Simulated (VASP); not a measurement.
Zr3TiB4:

```
CELL_PARAMETERS angstrom
3.13000 0.00000 0.00000
-1.56500 2.71066 0.00000
0.00000 0.00000 11.80000
ATOMIC_POSITIONS crystal
Zr 0.00000 0.00000 0.70500
Zr 0.00000 0.00000 0.29500
Zr 0.33333 0.66667 0.50000
Ti 0.00000 0.00000 0.00000
B 0.33333 0.66667 0.85500
B 0.66667 0.33333 0.85500
B 0.33333 0.66667 0.14500
B 0.66667 0.33333 0.14500
```

```yaml
Program: VASP 6.6.1
Task: relaxation of cell and atoms
Functional: PBE
Potentials_or_basis: VASP PAW PBE potentials, release 64 (Zr_sv, Ti_sv, B)
Cutoff: 600 eV
k_mesh: 6 × 6 × 2
Occupations: gaussian, width 0.2 eV
Spin: no spin polarisation
```

At the start: pressure 2.8 GPa; volume 12.51 Å³/atom.

**Question.** How do energy, volume and symmetry change on relaxing?

**Answer.** Over 9 steps the energy falls by 78.2 meV/atom and the volume is 13.01 Å³/atom (+3.9 %); space group P-6m2 (No. 187, to 0.1 Å) before and after.

Step by step:
```csv
step,energy change (eV),largest force (eV/Å),pressure (GPa),volume (Å³)
1,0.0000,1.4875,2.81,100.12
2,-0.2364,0.9186,-2.01,103.33
3,-0.3121,0.5533,-5.70,106.28
4,-0.4623,0.6054,-2.14,104.42
5,-0.5233,0.6776,2.26,102.39
6,-0.5905,0.4155,1.41,102.92
7,-0.6232,0.0939,0.55,103.57
8,-0.6234,0.0668,0.49,103.62
9,-0.6259,0.0320,-0.36,104.07
```

Final structure:
```cif
data_structure
_symmetry_space_group_name_H-M 'P 1'
_symmetry_Int_Tables_number 1
_cell_length_a 3.1229
_cell_length_b 3.1229
_cell_length_c 12.3213
_cell_angle_alpha 90.000
_cell_angle_beta 90.000
_cell_angle_gamma 120.000
_cell_volume 104.07
loop_
_atom_site_label
_atom_site_type_symbol
_atom_site_fract_x
_atom_site_fract_y
_atom_site_fract_z
_atom_site_occupancy
Zr1 Zr 0.00000 0.00000 0.72882 1
Zr2 Zr 0.00000 0.00000 0.27118 1
Zr3 Zr 0.33333 0.66667 0.50000 1
Ti1 Ti 0.00000 0.00000 0.00000 1
B1 B 0.33333 0.66667 0.87066 1
B2 B 0.66667 0.33333 0.87017 1
B3 B 0.33333 0.66667 0.12934 1
B4 B 0.66667 0.33333 0.12983 1
```

Caveat: the k points lie up to 0.39 Å⁻¹ apart in the final cell, too coarse for converged energies and pressures of a metal; the relaxation stopped at a loose force limit of 0.08 eV/Å, so its end isn't a converged minimum.

Run time: the PBE cell relaxation behind this (8 atoms in its input) needed 6.7 min on one MPI rank of Intel Xeon 6975P-C (Granite Rapids). Command: `mpirun -np 1 vasp_std > vasp.out`. The host was shared with other jobs.
